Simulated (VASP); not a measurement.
# Mn (P6/mmm) in VASP: further runs

Mn is run at these levels: revPBE; tasks: single point.

Everything below comes from runs of VASP 6.6.1. Logs are shortened: lines on timing, memory, paths and dates and some standing lists are left out, and cuts for length are marked.

## (1) The cell of the first run

The structure is hexagonal, space group P6/mmm (No. 191). The conventional cell has a = 3.922 Å, b = 3.922 Å, c = 2.464 Å, α = 90.00°, β = 90.00°, γ = 120.00°. Within 3.3 Å of Mn (site symmetry 6/mmm) lie 14 Mn at 2.46 to 2.58 Å. Within 3.0 Å of Mn (site symmetry -6m2) lie 11 Mn at 2.26 to 2.58 Å.

## (2) Single point, revPBE, collinear spin, ferromagnetic start

File INCAR:

```
SYSTEM = Mn
  PREC = Accurate
  ENCUT = 520
  EDIFF = 1E-6
  ISMEAR = -1
  SIGMA = 0.05
  LREAL = .False.
  LASPH = .True.
  NELM = 150
  ALGO = Normal
  ISIF = 2
  LWAVE = .False.
  LCHARG = .False.
  ISPIN = 2
  MAGMOM = 3 3 3
  LORBIT = 11
  LMAXMIX = 4
  GGA = RE
  NBANDS = 30
```

File KPOINTS:

```
regular mesh
0
Gamma
  12 12 17
  0 0 0
```

File POSCAR:

```
Mn
1.0
    3.9217255902      0.0000000000      0.0000000000
   -1.9608627951      3.3963139878      0.0000000000
    0.0000000000      0.0000000000      2.4644867999
Mn
3
Direct
    0.0000000000      0.0000000000      0.0000000000
    0.3333333333      0.6666666667      0.5000000000
    0.6666666667      0.3333333333      0.5000000000
```

Potentials or basis: VASP PAW PBE potentials, release 64 (Mn_pv).

Started as:

```console
> cat potpaw_PBE.64/Mn_pv/POTCAR > POTCAR
> mpirun -np 1 vasp_std > vasp.out
```

OUTCAR:

```text
SYSTEM = Mn
   PREC = Accurate
   ENCUT = 520
   EDIFF = 1E-6
   ISMEAR = -1
   LREAL = .False.
   LASPH = .True.
   NELM = 150
   ISIF = 2
   ISPIN = 2
   LORBIT = 11
   GGA = RE

 ion  position               nearest neighbor table
   1  0.000  0.000  0.000-   2 2.58   3 2.58   2 2.58   3 2.58   3 2.58   3 2.58   2 2.58   2 2.58
                             3 2.58   3 2.58   2 2.58   2 2.58
   2  0.333  0.667  0.500-   3 2.26   3 2.26   3 2.26   1 2.58   1 2.58   1 2.58   1 2.58   1 2.58
                             1 2.58
   3  0.667  0.333  0.500-   2 2.26   2 2.26   2 2.26   1 2.58   1 2.58   1 2.58   1 2.58   1 2.58
                             1 2.58

  LATTYP: Found a hexagonal cell.
 ALAT       =     3.9217255902
 C/A-ratio  =     0.6284189812

  Lattice vectors:

 A1 = (   3.9217255902,   0.0000000000,   0.0000000000)
 A2 = (  -1.9608627951,   3.3963139878,   0.0000000000)
 A3 = (   0.0000000000,   0.0000000000,   2.4644867999)

Analysis of symmetry for initial positions (statically):
=====================================================================
 Subroutine PRICEL returns:
 Original cell was already a primitive cell.

 Routine SETGRP: Setting up the symmetry group for a
 hexagonal supercell.

 Subroutine GETGRP returns: Found 24 space group operations
 (whereof 24 operations were pure point group operations)
 out of a pool of 24 trial point group operations.

The static configuration has the point symmetry D_6h.

Analysis of symmetry for dynamics (positions and initial velocities):
=====================================================================
 Subroutine PRICEL returns:
 Original cell was already a primitive cell.

 Routine SETGRP: Setting up the symmetry group for a
 hexagonal supercell.

 Subroutine GETGRP returns: Found 24 space group operations
 (whereof 24 operations were pure point group operations)
 out of a pool of 24 trial point group operations.

The dynamic configuration has the point symmetry D_6h.

Analysis of structural, dynamic, and magnetic symmetry:
=====================================================================
 Subroutine PRICEL returns:
 Original cell was already a primitive cell.

 Routine SETGRP: Setting up the symmetry group for a
 hexagonal supercell.

 Subroutine GETGRP returns: Found 24 space group operations
 (whereof 24 operations were pure point group operations)
 out of a pool of 24 trial point group operations.

The overall configuration has the point symmetry D_6h.

 Subroutine INISYM returns: Found 24 space group operations
 (whereof 24 operations are pure point group operations),
 and found     1 'primitive' translations

----------------------------------------------------------------------------------------

                                     Primitive cell

  volume of cell :      32.8255

  direct lattice vectors                    reciprocal lattice vectors
     3.921725590  0.000000000  0.000000000     0.254989794  0.147218426  0.000000000
    -1.960862795  3.396313988  0.000000000     0.000000000  0.294436852  0.000000000
     0.000000000  0.000000000  2.464486800     0.000000000  0.000000000  0.405763991

  length of vectors
     3.921725590  3.921725590  2.464486800     0.294436852  0.294436852  0.405763991

  position of ions in fractional coordinates (direct lattice)
     0.000000000  0.000000000  0.000000000
     0.333333333  0.666666667  0.500000000
     0.666666667  0.333333333  0.500000000

  ion indices of the primitive-cell ions
   primitive index   ion index
                 1           1
                 2           2
                 3           3

----------------------------------------------------------------------------------------

 KPOINTS: regular mesh

Automatic generation of k-mesh.
 Grid dimensions read from file:
 generate k-points for:   12   12   17

 Generating k-lattice:

  Cartesian coordinates                     Fractional coordinates (reciprocal lattice)
     0.021249149  0.012268202  0.000000000     0.083333333  0.000000000  0.000000000
     0.000000000  0.024536404  0.000000000     0.000000000  0.083333333  0.000000000
     0.000000000  0.000000000  0.023868470     0.000000000  0.000000000  0.058823529

  Length of vectors
     0.024536404  0.024536404  0.023868470

  Shift w.r.t. Gamma in fractional coordinates (k-lattice)
     0.000000000  0.000000000  0.000000000

 Subroutine IBZKPT returns following result:
 ===========================================

 Found    171 irreducible k-points:

 Following reciprocal coordinates:
            Coordinates               Weight
  0.000000  0.000000  0.000000      1.000000
  0.083333  0.000000  0.000000      6.000000
  0.166667 -0.000000  0.000000      6.000000
  0.250000 -0.000000  0.000000      6.000000
  0.333333 -0.000000  0.000000      6.000000
  0.416667  0.000000  0.000000      6.000000
[... 16 lines left out ...]
  0.250000 -0.000000  0.058824     12.000000
  0.333333 -0.000000  0.058824     12.000000
 [... further k-points ...]
   k-points           NKPTS =    171   k-points in BZ     NKDIM =    171   number of bands    NBANDS=     30
   number of dos      NEDOS =    301   number of ions     NIONS =      3
   total plane-waves  NPLWV =  16200
   dimension x,y,z NGX =    30 NGY =   30 NGZ =   18
   dimension x,y,z NGXF=    60 NGYF=   60 NGZF=   36
   ions per type =               3
   NGX,Y,Z   is equivalent  to a cutoff of  12.72, 12.72, 12.14 a.u.
   NGXF,Y,Z  is equivalent  to a cutoff of  25.43, 25.43, 24.28 a.u.
 SYSTEM =  Mn
   PREC   = accura    normal or accurate (medium, high low for compatibility)
   ISTART =      0    job   : 0-new  1-cont  2-samecut
   ICHARG =      2    charge: 1-file 2-atom 10-const
   ISPIN  =      2    spin polarized calculation?
   LNONCOLLINEAR =      F non collinear calculations
   LSORBIT =      F    spin-orbit coupling
   LASPH  =      T    aspherical Exc in radial PAW
   ENCUT  =  520.0 eV  38.22 Ry    6.18 a.u.   7.29  7.29  4.58*2*pi/ulx,y,z
   NELM   =    150;   NELMIN=  2; NELMDL= -5     # of ELM steps
   EDIFF  = 0.1E-05   stopping-criterion for ELM
   LREAL  =      F    real-space projection
   EDIFFG = 0.1E-04   stopping-criterion for IOM
   NSW    =      0    number of steps for IOM
   IBRION =     -1    ionic relax: 0-MD 1-quasi-New 2-CG
   NFREE  =      0    steps in history (QN), initial steepest desc. (CG)
   ISIF   =      2    stress and relaxation
   ISYM   =      2    0-nonsym 1-usesym 2-fastsym
   POTIM  = 0.5000    time-step for ionic-motion
   TEBEG  =    0.0;   TEEND  =   0.0 temperature during run
   PSTRESS=    0.0 pullay stress
   NELECT =      39.0000    total number of electrons
   NUPDOWN=      -1.0000    fix difference up-down
   EMIN   =  10.00;   EMAX   =-10.00  energy-range for DOS
   EFERMI =   0.00;   METHOD = LEGACY
   ISMEAR =    -1;   SIGMA  =   0.05  broadening in eV -4-tet -1-fermi 0-gaus
   EFERMI_NEDOS =   21; number of points for ismear=-14 and -15
   IALGO  =     38    algorithm
   IMIX   =      4    mixing-type and parameters
     AMIX     =   0.40;   BMIX     =  1.00
     AMIX_MAG =   1.60;   BMIX_MAG =  1.00
  volume/ion in A,a.u.               =      10.94        73.84
  Fermi-wavevector in a.u.,A,eV,Ry     =   1.733907  3.276610 40.905021  3.006434
  Thomas-Fermi vector in A             =   2.807804
   LORBIT       =     11    0 simple, 1 ext, 2 COOP (PROOUT), +10 PAW based schemes
   GGA     = RE    functional components
   LHFCALC =     F    Hartree Fock is set to
   AEXX    =    0.0000 exact exchange contribution
   IVDW    =     0    specifies the selected vdW correction
   LEPSILON=     F    determine dielectric tensor
   LRPA    =     F    only Hartree local field effects (RPA)
 spin polarized calculation
  energy-cutoff  :      520.00
  volume of cell :       32.83
 maximum number of plane-waves:       915
 NGX is ok and might be reduce to    30
   NGX = 15   NGY = 15   NGZ =  9

 number of electron      38.9999971 magnetization       0.0000241

 number of electron      38.9999971 magnetization      -0.0001762

 Free energy of the ion-electron system (eV)
  ---------------------------------------------------
  ext. energy  EPLUGINS =         0.00000000
  ---------------------------------------------------
  free energy    TOTEN  =       -25.42067268 eV

  energy without entropy =      -25.39212194  energy(sigma->0) =      -25.40639731

 E-fermi :  10.2500     XC(G=0): -13.8073

 val. band max:       10.2472398884   @ k =   0.4167   0.1667   0.0000
 cond. band min:      10.2510935763   @ k =   0.0833   0.0833   0.2353
 fundamental gap:      0.0038536879
 Fermi energy:        10.2500089437

 spin component 1

 k-point     1 :       0.0000    0.0000    0.0000
  band No.  band energies     occupation
      1     -38.0082      1.00000
      2     -38.0082      1.00000
      3     -37.6834      1.00000
      4     -37.6834      1.00000
      5     -37.5871      1.00000
      6     -37.4139      1.00000
[... 781 lines left out ...]
     29      24.6896      0.00000
     30      25.5428      0.00000

 [... further k-points ...]

 spin component 2

 k-point     1 :       0.0000    0.0000    0.0000
  band No.  band energies     occupation
      1     -38.0082      1.00000
      2     -38.0082      1.00000
      3     -37.6835      1.00000
      4     -37.6835      1.00000
      5     -37.5871      1.00000
      6     -37.4138      1.00000
[... 781 lines left out ...]
     29      24.6896      0.00000
     30      25.5428      0.00000

 [... further k-points ...]

------------------------ aborting loop because EDIFF is reached ----------------------------------------

  FORCE on cell =-STRESS in cart. coord.  units (eV):
  Direction    XX          YY          ZZ          XY          YZ          ZX
  --------------------------------------------------------------------------------------
  -------------------------------------------------------------------------------------
  Total       -0.0229261     -0.0229261      0.0395788      0.0000000      0.0000000     -0.0000000
  in kB       -1.1189974     -1.1189974      1.9317995      0.0000000      0.0000000     -0.0000000
  external PRESSURE =      -0.1020651 kB  Pullay stress =       0.0000000 kB

 VOLUME and BASIS-vectors are now :
 -----------------------------------------------------------------------------
  energy-cutoff  :      520.00
  volume of cell :       32.83
      direct lattice vectors                 reciprocal lattice vectors
     3.921725590  0.000000000  0.000000000     0.254989794  0.147218426  0.000000000
    -1.960862795  3.396313988  0.000000000     0.000000000  0.294436852  0.000000000
     0.000000000  0.000000000  2.464486800     0.000000000  0.000000000  0.405763991

 POSITION                                       TOTAL-FORCE (eV/Angst)
 -----------------------------------------------------------------------------------
      0.00000      0.00000      0.00000         0.000000      0.000000      0.000000
     -0.00000      2.26421      1.23224         0.000000     -0.000000      0.000000
      1.96086      1.13210      1.23224        -0.000000      0.000000      0.000000
 -----------------------------------------------------------------------------------
    total drift:                               -0.000000      0.000000      0.000000

  FREE ENERGIE OF THE ION-ELECTRON SYSTEM (eV)
  ---------------------------------------------------
  free  energy   TOTEN  =       -25.4206726824 eV

  energy  without entropy=      -25.3921219425  energy(sigma->0) =      -25.40639731

 total charge

# of ion       s       p       d       tot
------------------------------------------
    1        0.396   6.373   5.125  11.893
    2        0.426   6.394   5.185  12.005
    3        0.426   6.394   5.185  12.005
--------------------------------------------------
tot          1.248  19.160  15.496  35.903

 magnetization (x)

# of ion       s       p       d       tot
------------------------------------------
    1       -0.000  -0.000  -0.000  -0.000
    2        0.000   0.000   0.000   0.000
    3        0.000   0.000   0.000   0.000
--------------------------------------------------
tot          0.000  -0.000  -0.000  -0.000
```

Wall time 2.3 min (1 thread of Intel Xeon 6975P-C (Granite Rapids), shared host); peak memory 0.32 GiB.

Results:

- Free energy: -25.4207 eV
- Pressure: 0.0 GPa
- Net moment: 0.00 μB per cell
- Valence electrons inside the program's atomic spheres: Mn 11.89, 12.01

Caveat: the starting moments collapsed, and a magnetic state may lie lower; the PAW data sets were made with another functional, which shifts forces and pressure a little.

## (3) Single point, revPBE

File INCAR:

```
  PREC = Accurate
  ENCUT = 520
  EDIFF = 1E-7
  ISMEAR = -1
  SIGMA = 0.1
  LREAL = False
  LASPH = True
  NELM = 60
  ALGO = Normal
  ISIF = 2
  LWAVE = False
  LCHARG = False
  GGA = RE
  NBANDS = 26
```

File KPOINTS:

```
regular mesh
0
Gamma
  9 9 13
```

File POSCAR:

```
Mn
1.0
    3.9260683256      0.0000000000      0.0000000000
   -1.9630341628      3.4000749070      0.0000000000
    0.0000000000      0.0000000000      2.4613718334
Mn
3
Direct
    0.0000000000      0.0000000000      0.0000000000
    0.3333333333      0.6666666667      0.5000000000
    0.6666666667      0.3333333333      0.5000000000
```

Potentials or basis: VASP PAW PBE potentials, release 64 (Mn_pv).

Started as:

```console
> cat potpaw_PBE.64/Mn_pv/POTCAR > POTCAR
> mpirun -np 1 vasp_std > vasp.out
```

OUTCAR:

```text
PREC = Accurate
   ENCUT = 520
   EDIFF = 1E-7
   ISMEAR = -1
   LREAL = False
   LASPH = True
   NELM = 60
   ISIF = 2
   GGA = RE

 ion  position               nearest neighbor table
   1  0.000  0.000  0.000-   2 2.58   3 2.58   2 2.58   3 2.58   3 2.58   3 2.58   2 2.58   2 2.58
                             3 2.58   3 2.58   2 2.58   2 2.58
   2  0.333  0.667  0.500-   3 2.27   3 2.27   3 2.27   1 2.58   1 2.58   1 2.58   1 2.58   1 2.58
                             1 2.58
   3  0.667  0.333  0.500-   2 2.27   2 2.27   2 2.27   1 2.58   1 2.58   1 2.58   1 2.58   1 2.58
                             1 2.58

[... 894 lines left out ...]
  Direction    XX          YY          ZZ          XY          YZ          ZX
  --------------------------------------------------------------------------------------
  -------------------------------------------------------------------------------------
  Total        0.0324284      0.0324284      0.0042380      0.0000000      0.0000000      0.0000000
  in kB        1.5812931      1.5812931      0.2066553      0.0000000      0.0000000      0.0000000
  external PRESSURE =       1.1230805 kB  Pullay stress =       0.0000000 kB

 VOLUME and BASIS-vectors are now :
 -----------------------------------------------------------------------------
  energy-cutoff  :      520.00
  volume of cell :       32.86
      direct lattice vectors                 reciprocal lattice vectors
     3.926068326  0.000000000  0.000000000     0.254707742  0.147055584  0.000000000
    -1.963034163  3.400074907  0.000000000     0.000000000  0.294111167  0.000000000
     0.000000000  0.000000000  2.461371833     0.000000000  0.000000000  0.406277502

 POSITION                                       TOTAL-FORCE (eV/Angst)
 -----------------------------------------------------------------------------------
      0.00000      0.00000      0.00000         0.000000      0.000000      0.000000
     -0.00000      2.26672      1.23069         0.000000      0.000000      0.000000
      1.96303      1.13336      1.23069        -0.000000     -0.000000      0.000000
 -----------------------------------------------------------------------------------
    total drift:                               -0.000000      0.000000      0.000000

  FREE ENERGIE OF THE ION-ELECTRON SYSTEM (eV)
  ---------------------------------------------------
  free  energy   TOTEN  =       -25.4622981797 eV

  energy  without entropy=      -25.3405272588  energy(sigma->0) =      -25.40141272
```

OSZICAR:

```text
N       E                     dE             d eps       ncg     rms          rms(c)
DAV:   1     0.429363197564E+03    0.42936E+03   -0.22652E+04  4616   0.207E+03
DAV:   2    -0.660656348972E+01   -0.43597E+03   -0.42590E+03  4378   0.550E+02
DAV:   3    -0.296708215023E+02   -0.23064E+02   -0.22242E+02  4626   0.143E+02
DAV:   4    -0.301632508756E+02   -0.49243E+00   -0.48922E+00  4770   0.215E+01
DAV:   5    -0.301725657879E+02   -0.93149E-02   -0.93112E-02  4654   0.306E+00    0.218E+01
DAV:   6    -0.263313175112E+02    0.38412E+01   -0.38958E+01  4568   0.623E+01    0.131E+01
DAV:   7    -0.343367205539E+02   -0.80054E+01   -0.65297E+01  5548   0.705E+01    0.402E+01
DAV:   8    -0.255043423551E+02    0.88324E+01   -0.47601E+01  5198   0.337E+01    0.281E+00
DAV:   9    -0.254881481346E+02    0.16194E-01   -0.43291E-01  4544   0.567E+00    0.154E+00
DAV:  10    -0.254655764946E+02    0.22572E-01   -0.15947E-01  4718   0.346E+00    0.812E-01
DAV:  11    -0.254625497213E+02    0.30268E-02   -0.11260E-02  4512   0.119E+00    0.263E-01
DAV:  12    -0.254623568546E+02    0.19287E-03   -0.76805E-04  4870   0.281E-01    0.137E-01
DAV:  13    -0.254623152344E+02    0.41620E-04   -0.86430E-05  4610   0.940E-02    0.457E-02
DAV:  14    -0.254623018716E+02    0.13363E-04   -0.25107E-05  4676   0.491E-02    0.211E-02
DAV:  15    -0.254622989286E+02    0.29429E-05   -0.53166E-06  4626   0.224E-02    0.718E-03
DAV:  16    -0.254622981964E+02    0.73220E-06   -0.41121E-07  3794   0.588E-03    0.156E-03
DAV:  17    -0.254622981797E+02    0.16719E-07   -0.12035E-07  2310   0.368E-03
   1 F= -.25462298E+02 E0= -.25401413E+02  d E =-.121771E+00
```

It took 34 s on 1 thread of Intel Xeon 6975P-C (Granite Rapids), shared host; peak memory 0.18 GiB.

What came out:

| Property | Result |
| --- | --- |
| Free energy | -25.4623 eV |
| Pressure | 0.1 GPa |

Levels at points of the mesh, in eV from the Fermi level:
```tsv
k point	band 18	band 19	band 20	band 21	band 22	band 23
(0.00, 0.00, 0.00)	-0.53	-0.53	-0.08	-0.08	0.01	0.01
```

Caveat: the PAW data sets were made with another functional, which shifts forces and pressure a little; the run has no spin polarisation. Spin polarisation is off, so any magnetic state and its effect on volume and gap are missing.

(Continued in part 2 of 2.)
